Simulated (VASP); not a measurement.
# Au in VASP: notebook, part 2 of 2

VASP 6.6.1.

### Step 3. Electric field gradients, PBE (z stretched by -1 % at fixed volume)

INCAR reads:

```
ALGO = Normal
EDIFF = 1E-8
ENCUT = 520
GGA = PE
ISIF = 2
ISMEAR = -1
LASPH = True
LCHARG = False
LEFG = True
LREAL = False
LWAVE = False
NBANDS = 12
NELM = 60
PREC = Accurate
SIGMA = 0.08
```

KPOINTS reads:

```
k-points
0
Gamma
  12 12 12
```

POSCAR reads:

```
Au
1.0
    2.7616797833      0.0000000000      0.0000000000
    0.0000000000      2.7616797833      0.0000000000
    0.0000000000      0.0000000000      2.7203583227
Au
1
Direct
    0.0000000000      0.0000000000      0.0000000000
```

Potentials or basis: VASP PAW PBE potentials, release 64 (Au).

On the command line:

```bash
> cat potpaw_PBE.64/Au/POTCAR > POTCAR
> mpirun -np 1 vasp_std > vasp.out
```

OUTCAR:

```text
EDIFF = 1E-8
   ENCUT = 520
   GGA = PE
   ISIF = 2
   ISMEAR = -1
   LASPH = True
   LREAL = False
   NELM = 60
   PREC = Accurate

 ion  position               nearest neighbor table
   1  0.000  0.000  0.000-

  LATTYP: Found a simple tetragonal cell.
 ALAT       =     2.7616797833
 C/A-ratio  =     0.9850375627

  Lattice vectors:

 A1 = (   2.7616797833,   0.0000000000,   0.0000000000)
 A2 = (   0.0000000000,   2.7616797833,   0.0000000000)
 A3 = (   0.0000000000,   0.0000000000,   2.7203583227)

Analysis of symmetry for initial positions (statically):
=====================================================================
 Subroutine PRICEL returns:
 Original cell was already a primitive cell.

 Routine SETGRP: Setting up the symmetry group for a
 simple tetragonal supercell.

 Subroutine GETGRP returns: Found 16 space group operations
 (whereof 16 operations were pure point group operations)
 out of a pool of 16 trial point group operations.

The static configuration has the point symmetry D_4h.

Analysis of symmetry for dynamics (positions and initial velocities):
=====================================================================
 Subroutine PRICEL returns:
 Original cell was already a primitive cell.

 Routine SETGRP: Setting up the symmetry group for a
 simple tetragonal supercell.

 Subroutine GETGRP returns: Found 16 space group operations
 (whereof 16 operations were pure point group operations)
 out of a pool of 16 trial point group operations.

[... 161 lines left out ...]
      7      19.9245      0.00000
      8      19.9245      0.00000
      9      20.5208      0.00000
     10      24.9086      0.00000
     11      27.2153      0.00000
     12      27.5403      0.00000
[... 331 lines left out ...]
 k-point    24 :       0.4167    0.3333    0.0000
  band No.  band energies     occupation
      1       1.0634      2.00000
      2       1.3291      2.00000
      3       3.7592      2.00000
      4       4.0153      2.00000
      5       4.1391      2.00000
      6       6.7787      0.00435
      7      11.1064      0.00000
      8      15.6562      0.00000
      9      19.8667      0.00000
     10      26.0629      0.00000
     11      28.3924      0.00000
     12      28.8212      0.00000

 [... further k-points ...]

------------------------ aborting loop because EDIFF is reached ----------------------------------------

  FORCE on cell =-STRESS in cart. coord.  units (eV):
  Direction    XX          YY          ZZ          XY          YZ          ZX
  --------------------------------------------------------------------------------------
  -------------------------------------------------------------------------------------
  Total       -0.1601634     -0.1601634      0.2857341      0.0000000      0.0000000      0.0000000
  in kB      -12.3680481    -12.3680481     22.0647948      0.0000000      0.0000000      0.0000000
  external PRESSURE =      -0.8904338 kB  Pullay stress =       0.0000000 kB

 VOLUME and BASIS-vectors are now :
 -----------------------------------------------------------------------------
  energy-cutoff  :      520.00
  volume of cell :       20.75
      direct lattice vectors                 reciprocal lattice vectors
     2.761679783  0.000000000  0.000000000     0.362098461  0.000000000  0.000000000
     0.000000000  2.761679783  0.000000000     0.000000000  0.362098461  0.000000000
     0.000000000  0.000000000  2.720358323     0.000000000  0.000000000  0.367598633

 POSITION                                       TOTAL-FORCE (eV/Angst)
 -----------------------------------------------------------------------------------
      0.00000      0.00000      0.00000         0.000000      0.000000      0.000000
 -----------------------------------------------------------------------------------
    total drift:                                0.000000      0.000000      0.000000

  FREE ENERGIE OF THE ION-ELECTRON SYSTEM (eV)
  ---------------------------------------------------
  free  energy   TOTEN  =        -3.0219037500 eV

  energy  without entropy=       -3.0150529409  energy(sigma->0) =       -3.01847835

 Electric field gradients (V/A^2)
---------------------------------------------------------------------
 ion       V_xx      V_yy      V_zz      V_xy      V_xz      V_yz
---------------------------------------------------------------------
   1       8.793     8.793   -17.586     0.000     0.000     0.000
---------------------------------------------------------------------

 Electric field gradients after diagonalization (V/A^2)
 (convention: |V_zz| > |V_xx| > |V_yy|)
----------------------------------------------------------------------
 ion       V_xx      V_yy      V_zz     asymmetry (V_yy - V_xx)/ V_zz
----------------------------------------------------------------------
   1       8.793     8.793   -17.586       0.000
----------------------------------------------------------------------

           NMR quadrupolar parameters

 Cq : quadrupolar parameter    Cq=e*Q*V_zz/h
 eta: asymmetry parameters     (V_yy - V_xx)/ V_zz
 Q  : nuclear electric quadrupole moment in mb (millibarn)
----------------------------------------------------------------------
 ion       Cq(MHz)       eta       Q (mb)
----------------------------------------------------------------------
   1      -0.043       0.000       1.000
----------------------------------------------------------------------
```

OSZICAR:

```text
N       E                     dE             d eps       ncg     rms          rms(c)
DAV:   1     0.496132854171E+02    0.49613E+02   -0.54258E+03  4892   0.796E+02
DAV:   2    -0.256779534172E+01   -0.52181E+02   -0.49151E+02  5496   0.181E+02
DAV:   3    -0.329428816638E+01   -0.72649E+00   -0.72549E+00  5592   0.207E+01
DAV:   4    -0.329740083551E+01   -0.31127E-02   -0.31125E-02  5372   0.155E+00
DAV:   5    -0.329743109651E+01   -0.30261E-04   -0.30261E-04  5688   0.150E-01    0.646E+00
DAV:   6    -0.303304314690E+01    0.26439E+00   -0.87879E-01  4956   0.711E+00    0.452E+00
DAV:   7    -0.302405325319E+01    0.89899E-02   -0.18788E-02  5376   0.110E+00    0.253E+00
DAV:   8    -0.302189859461E+01    0.21547E-02   -0.10465E-03  5256   0.235E-01    0.106E-01
DAV:   9    -0.302189737724E+01    0.12174E-05   -0.45836E-05  5356   0.515E-02    0.134E-02
DAV:  10    -0.302190383390E+01   -0.64567E-05   -0.41506E-06  5412   0.186E-02    0.116E-03
DAV:  11    -0.302190375898E+01    0.74911E-07   -0.54720E-08  5400   0.154E-03    0.483E-04
DAV:  12    -0.302190375005E+01    0.89390E-08   -0.88895E-09  4828   0.806E-04
   1 F= -.30219038E+01 E0= -.30184783E+01  d E =-.685081E-02
```

stdout:

```text
POSCAR found type information on POSCAR Au
 POSCAR found :  1 types and       1 ions
 scaLAPACK will be used
 LDA part: xc-table for (Slater+PW92), standard interpolation
 POSCAR, INCAR and KPOINTS ok, starting setup
 FFT: planning ... GRIDC
 FFT: planning ... GRID_SOFT
 FFT: planning ... GRID
 WAVECAR not read
 entering main loop
ion   1
```

Run time: 20 s. Hardware: 1 thread of Intel Xeon 6975P-C (Granite Rapids), shared host; peak memory 0.16 GiB.

Results:

- Free energy: -3.0219 eV
- Pressure: -0.1 GPa

Levels at points of the mesh, in eV from the Fermi level:
| k point | band 3 | band 4 | band 5 | band 6 | band 7 | band 8 |
| --- | --- | --- | --- | --- | --- | --- |
| (0.00, 0.00, 0.00) | -5.57 | -1.50 | -1.43 | -1.43 | 13.64 | 13.64 |
| (0.50, 0.00, 0.00) | -2.88 | -2.78 | -1.30 | -0.46 | 1.92 | 16.36 |
| (0.50, 0.50, 0.00) | -2.54 | -2.54 | -0.38 | 3.74 | 3.74 | 6.18 |
| (0.00, 0.00, 0.50) | -2.96 | -2.96 | -1.35 | -0.36 | 2.26 | 16.21 |
| (0.50, 0.00, 0.50) | -2.71 | -2.61 | -0.28 | 3.84 | 3.94 | 6.47 |
| (0.50, 0.50, 0.50) | -4.80 | -0.28 | -0.16 | 8.35 | 8.43 | 8.43 |

Electric field gradients, principal values (V/Å²):
| atom | least | middle | greatest (by size) |
| --- | --- | --- | --- |
| 1 Au | 8.793 | 8.793 | -17.586 |

Caveat: without QUAD_EFG the Cq values of the log hold for a quadrupole moment of 1 mb, not for the nuclei; spin-orbit coupling is left out, which moves the levels of the heavy elements.
